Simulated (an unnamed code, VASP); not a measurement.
**ZnGeO2 in VASP and in the unnamed code**

INCAR

```
PREC     = Accurate       # precision mode
ENCUT    = 520            # plane-wave cutoff, eV
EDIFF    = 1E-6           # SCF threshold, eV
ISMEAR   = 0              # smearing method
SIGMA    = 0.1            # smearing width, eV
LREAL    = False          # projectors in reciprocal space
LASPH    = True           # aspherical terms in the spheres
NELM     = 100            # most SCF steps
ALGO     = Normal         # electronic algorithm
ISIF     = 2              # what is computed and relaxed
LWAVE    = False          # write WAVECAR
LCHARG   = False          # write CHGCAR
GGA      = PE             # functional
NBANDS   = 27             # bands
```

The input KPOINTS:

```
regular mesh
0
Gamma
  6 6 6
```

File POSCAR:

```
ZnGeO2
1.0
    2.7620051500      1.5946444200      2.1178189100
   -2.7620051500      1.5946444200      2.1178189100
    0.0000000000     -3.1892888400      2.1178189100
Zn Ge O
1 1 2
Direct
    0.0000000000      0.0000000000      0.0000000000
    0.5000000000      0.5000000000      0.5000000000
    0.7482499000      0.7482499000      0.7482499000
    0.2517501000      0.2517501000      0.2517501000
```

Input for the unnamed code:

```yaml
crystal:
  lattice:
    - [2.76200515, 1.59464442, 2.11781891]
    - [-2.76200515, 1.59464442, 2.11781891]
    - [0.0, -3.18928884, 2.11781891]
  atoms:
    - { symbol: Zn, position: [0.0, 0.0, 0.0] }
    - { symbol: Ge, position: [0.5, 0.5, 0.5] }
    - { symbol: O, position: [0.7482499, 0.7482499, 0.7482499] }
    - { symbol: O, position: [0.2517501, 0.2517501, 0.2517501] }
basis:
  ecutwfc: 420
kpoints:
  mp_grid: { grid: [6, 6, 6] }
hamiltonian:
  xc: pbe
scf:
  occupations: { method: gaussian, width: 0.1 }
  lower_state_search: "off"
output:
  forces: true
  stress: true
  eigenvalues: true
```

Alike in both runs: task single point; functional PBE; k mesh 6 × 6 × 6; occupations gaussian, width 0.1 eV; no spin polarisation.

|  | VASP | unnamed code |
| --- | --- | --- |
| version | VASP 6.6.1 | unnamed code |
| potentials or method | VASP PAW PBE potentials, release 64 (Zn, Ge_d, O) | scalar-relativistic, plane waves, PAW |
| plane-wave cutoff (eV) | 520 | 420 |
| valence electrons in the cell | 38 | 38 |

VASP gave:

- gap on the k mesh at the Fermi level (eV): none
- rms of the force components (eV/Å): 0.965

Task: Which values does the unnamed code return?

Result: gap on the k mesh at the Fermi level (eV): none; rms of the force components (eV/Å): 1.220.

Atom by atom the forces differ by 0.255 eV/Å (rms over components). A gap of «none» marks a metal or a gap that the smearing closes.

Run times:

- unnamed code: 3.9 s of wall time on 1 thread of an AMD EPYC (Zen 3), started by `dft run input.yaml --threads 1 --pin off --max-ram 2560MiB --backend cpu --events-out ev --progress --plain --runs-dir out`.

Each run was timed once on a shared host, so it is rough. A time includes anything else that the run computed. The unnamed code was a development build. These times show the scale of the cost.
